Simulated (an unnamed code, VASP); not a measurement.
# Au: VASP beside the unnamed code

The input INCAR:

```
PREC = Accurate
ENCUT = 500
EDIFF = 1E-6
ISMEAR = -1
SIGMA = 0.03
LREAL = F
LASPH = T
NELM = 120
ALGO = Normal
ISIF = 2
LWAVE = F
LCHARG = F
GGA = PE
NBANDS = 18
GGA_COMPAT = F
```

KPOINTS

```
regular mesh
0
Gamma
  14 14 8
```

POSCAR

```
Au
1.0
    2.8999984104      0.0000000000      0.0000000000
   -1.4499992052      2.5114722944      0.0000000000
    0.0000000000      0.0000000000      4.9776000000
Au
2
Direct
    0.3333333333      0.6666666667      0.7500000000
    0.6666666667      0.3333333333      0.2500000000
```

Input for the unnamed code:

```yaml
crystal:
  lattice:
    - [2.8999984104, 0.0, 0.0]
    - [-1.4499992052, 2.5114722944, 0.0]
    - [0.0, 0.0, 4.9776]
  atoms:
    - { symbol: Au, position: [0.3333333333, 0.6666666667, 0.75] }
    - { symbol: Au, position: [0.6666666667, 0.3333333333, 0.25] }
kpoints:
  mp_grid: { grid: [14, 14, 8] }
  band_path:
    path:
      - [0.0, 0.0, 0.0]
      - [0.5, 0.0, 0.0]
      - [0.3333333333, 0.3333333333, 0.0]
      - [0.0, 0.0, 0.0]
      - [0.0, 0.0, 0.5]
      - [0.5, 0.0, 0.5]
      - [0.3333333333, 0.3333333333, 0.5]
      - [0.0, 0.0, 0.5]
      - [0.5, 0.0, 0.5]
    npoints: 5
scf:
  occupations: { method: fermi_dirac, width: 0.03 }
hamiltonian:
  xc: pbe
  pseudopotentials: { kind: all_electron, lapw: { basis_error: 0.0005 } }
output:
  forces: true
  stress: true
  eigenvalues: true
```

Change from the starting cell: zz strain of +2 %.

Alike in both runs: task single point; functional PBE; k mesh 14 × 14 × 8; occupations fermi-dirac, width 0.03 eV; no spin polarisation.

|  | VASP | unnamed code |
| --- | --- | --- |
| version | VASP 6.6.1 | unnamed code |
| potentials or method | VASP PAW PBE potentials, release 64 (Au), cutoff 500 eV | all-electron LAPW, scalar-relativistic |

The unnamed code gave:

| Property | Result |
| --- | --- |
| pressure (GPa) | -0.6 |
| traceless stress, the component that is largest in VASP (GPa) | -0.54 |

What did VASP give for the same quantities?

Pressure (GPa): -0.8; traceless stress, the component that is largest in VASP (GPa): -0.55.

The unnamed code ran all-electron here, and VASP with PAW potentials.

Spin-orbit coupling is off throughout.

Run times:

- unnamed code: 98 s of wall time on 1 thread of an Intel Xeon Platinum 8175M (Skylake/Cascade Lake), started by `dft run input.yaml --threads 1 --pin off --max-ram 3072MiB --backend cpu --events-out ev --progress --plain --runs-dir out`.

Each run was timed once on a shared host, so it is rough. A run may also have computed things that aren't shown. The unnamed code was a development build.
